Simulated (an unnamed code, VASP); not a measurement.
# One calculation of InRu3, two programs

The input INCAR:

```
SYSTEM = InRu3
PREC = Accurate
ENCUT = 600
EDIFF = 1E-7
ISMEAR = 0
SIGMA = 0.1
LREAL = .False.
LASPH = .True.
NELM = 80
ALGO = Normal
ISIF = 3
LWAVE = .False.
LCHARG = .False.
GGA = PE
IBRION = 2
NSW = 90
EDIFFG = -0.04
```

File KPOINTS:

```
regular mesh
0
Gamma
  4 4 4
  0 0 0
```

POSCAR

```
InRu3
1.0
    0.0000000000      3.4192982700      3.4192982700
    3.4192982700      0.0000000000      3.4192982700
    3.4192982700      3.4192982700      0.0000000000
In Ru
1 3
Direct
    0.0000000000      0.0000000000      0.0000000000
    0.2500000000      0.2500000000      0.2500000000
    0.7500000000      0.7500000000      0.7500000000
    0.5000000000      0.5000000000      0.5000000000
```

Input for the unnamed code:

```yaml
crystal:
  lattice:
    - [0.0, 3.41929827, 3.41929827]
    - [3.41929827, 0.0, 3.41929827]
    - [3.41929827, 3.41929827, 0.0]
  atoms:
    - { symbol: In, position: [0.0, 0.0, 0.0] }
    - { symbol: Ru, position: [0.25, 0.25, 0.25] }
    - { symbol: Ru, position: [0.75, 0.75, 0.75] }
    - { symbol: Ru, position: [0.5, 0.5, 0.5] }
basis:
  ecutwfc: 420
kpoints:
  mp_grid: { grid: [4, 4, 4] }
hamiltonian:
  xc: pbe
scf:
  occupations: { method: gaussian, width: 0.1 }
  lower_state_search: "off"
output:
  forces: true
  stress: true
  eigenvalues: true
relax:
  adjacent_minimum: "off"
  f_tol: 0.04
  max_steps: 70
  cell: { stress_tol: 0.4 }
```

Change from the starting cell: species swapped into the PmCd3 type (Fm-3m, No. 225).

Alike in both runs: task relaxation of cell and atoms; functional PBE; k mesh 4 × 4 × 4; occupations gaussian, width 0.1 eV; no spin polarisation.

|  | VASP | unnamed code |
| --- | --- | --- |
| version | VASP 6.6.1 | unnamed code |
| potentials or method | VASP PAW PBE potentials, release 64 (In_d, Ru_pv), cutoff 600 eV | scalar-relativistic, plane waves, PAW |
| valence electrons in the cell | 55 | 61 |

```csv
,VASP,unnamed code,unnamed code less VASP
"gap on the k mesh at the Fermi level, each at its own relaxed structure (eV)",none,none,-
relaxed volume (Å³/atom),15.52,15.52,-0.006
relaxed cell length with the largest relative difference (Å),4.445,4.444,-0.0005
```

A gap of «none» marks a metal or a gap that the smearing closes. VASP's potentials hold 55 valence electrons a cell and the unnamed code's 61, so a difference there can come from the potentials and not from the codes.

The k mesh is coarse, so the values compare programs but aren't converged. Noted on VASP's run: the volume moved by over 15 %.

How long it took:

- unnamed code: 11 s of wall time on 1 thread of an Arm Neoverse V1, started by `dft run input.yaml --threads 1 --pin off --max-ram 2560MiB --backend cpu --events-out ev --progress --plain --runs-dir out`.

Each run was timed once on a host shared with other jobs, which can slow it. The unnamed code's time covers its whole relaxation, of 6 steps. The unnamed code was a development build.
